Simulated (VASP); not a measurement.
A run of VASP 6.6.1 is set up as follows.

INCAR

```
SYSTEM = Si16N
PREC     = Accurate       ! precision mode
ENCUT    = 520            ! plane-wave cutoff, eV
EDIFF    = 1E-6           ! SCF threshold, eV
ISMEAR   = -1             ! smearing method
SIGMA    = 0.05           ! smearing width, eV
LREAL    = Auto         
LASPH    = .True.         ! aspherical terms in the spheres
NELM     = 150            ! most SCF steps
ALGO     = Normal         ! electronic algorithm
ISIF     = 2              ! what is computed and relaxed
LWAVE    = .False.        ! write WAVECAR
LCHARG   = .False.        ! write CHGCAR
ISPIN    = 2              ! spin polarisation
MAGMOM   = 0 0 0 0 0 0 0 0 0 0 0 0 0 0 0 0 1 ! initial moments
LORBIT   = 11             ! projections on sites
GGA      = PS             ! functional
NBANDS   = 52             ! bands
```

Contents of KPOINTS:

```
Automatic mesh
0
Gamma
  2 2 2
  0 0 0
```

File POSCAR:

```
Si16N
1.0
    0.0000000000      5.4300000000      5.4300000000
    5.4300000000      0.0000000000      5.4300000000
    5.4300000000      5.4300000000      0.0000000000
Si N
16 1
Direct
   -0.0457041883     -0.0012536720      0.0231243571
    0.1641270041      0.1272920631      0.0240754740
   -0.0091914151      0.0491504508      0.4969885943
    0.1049790580      0.1448841248      0.6557945739
   -0.0115608298      0.4891235100      0.0544793004
    0.1094752010      0.6345085708      0.1583729594
   -0.0144863782      0.5191013364      0.5338080644
    0.1061855989      0.6537018094      0.6544174190
    0.5251667807     -0.0181184070     -0.0262727487
    0.5810142155      0.1328465836      0.1369562099
    0.4788426341      0.0094843596      0.5106911447
    0.6256407260      0.1407721206      0.6066828253
    0.4819521305      0.5057298232      0.0126783188
    0.6180646874      0.6128756555      0.1433714983
    0.4794072149      0.5133846929      0.5172319175
    0.6116439527      0.6355541235      0.6384857497
    1.0778077774      0.2161339246      0.2305732221
```

Potentials or basis: VASP PAW PBE potentials, release 64 (Si, N).

The run is started by

```console
$ cat potpaw_PBE.64/Si/POTCAR potpaw_PBE.64/N/POTCAR > POTCAR
$ mpirun -np 1 vasp_std > vasp.out
```

Q: Estimate the largest force.

A: 0.042 eV/Å.

Q: What does it give for the net moment?

A: 0.00 μB per cell.

Q: Predict the pressure.

A: 1.6 GPa.

Stress tensor (GPa, compression positive):
```
 3.52 -0.12 -0.54
-0.12  0.10  1.14
-0.54  1.14  1.14
```

Caveat: the k points lie up to 0.50 Å⁻¹ apart; the PAW data sets were made with another functional, which shifts forces and pressure a little.

Timing: the PBEsol single point behind this (17 atoms in its input) took 11 min (wall time) on one MPI rank of Intel Xeon 6975P-C. The host was shared, so the time is rough.
